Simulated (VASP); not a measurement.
AlInSb2, 4 atoms in the cell. The structure is tetragonal, space group P-4m2 (No. 115). Conventional cell: a = 4.482 Å, b = 4.482 Å, c = 6.317 Å, α = 90.00°, β = 90.00°, γ = 90.00°. Al (site symmetry -4m2) has 4 Sb at 2.68 Å within 3.5 Å. In (site symmetry -4m2) has 4 Sb at 2.80 Å within 3.7 Å. Within 3.5 Å of Sb (site symmetry 2mm) lie 2 Al at 2.68 Å and 2 In at 2.80 Å. 

* Program: VASP 6.6.1
* Task: relaxation of cell and atoms
* Functional: r2SCAN
* Dispersion: rVV10
* Potentials or basis: VASP PAW PBE potentials, release 64 (Al, In_d, Sb)
* Cutoff: 550 eV
* k mesh: 6 × 6 × 4
* Occupations: fermi-dirac, width 0.03 eV
* Spin: no spin polarisation
* Dipole correction: no
* Further INCAR settings: ALGO = Normal; EDIFF = 1e-07; IBRION = 2; EDIFFG = -0.01; NSW = 100; ISIF = 3

Potentials or basis: VASP PAW PBE potentials, release 64 (Al, In_d, Sb).

The run is started by

```bash
$ cat potpaw_PBE.64/Al/POTCAR potpaw_PBE.64/In_d/POTCAR potpaw_PBE.64/Sb/POTCAR > POTCAR
$ cp INCAR.step1 INCAR
$ mpirun -np 1 vasp_std > vasp.out
$ cp INCAR.step2 INCAR
$ mpirun -np 1 vasp_std > vasp.out
```

Hardware: 1 thread of Oxide Virtual Turin-like Processor, with other jobs on the host.

Q: Estimate the wall time of this run.

A: Wall time 12 min on 1 thread of Oxide Virtual Turin-like Processor (shared host), peak memory 0.51 GiB. Counts: k points 30, ion steps 3.
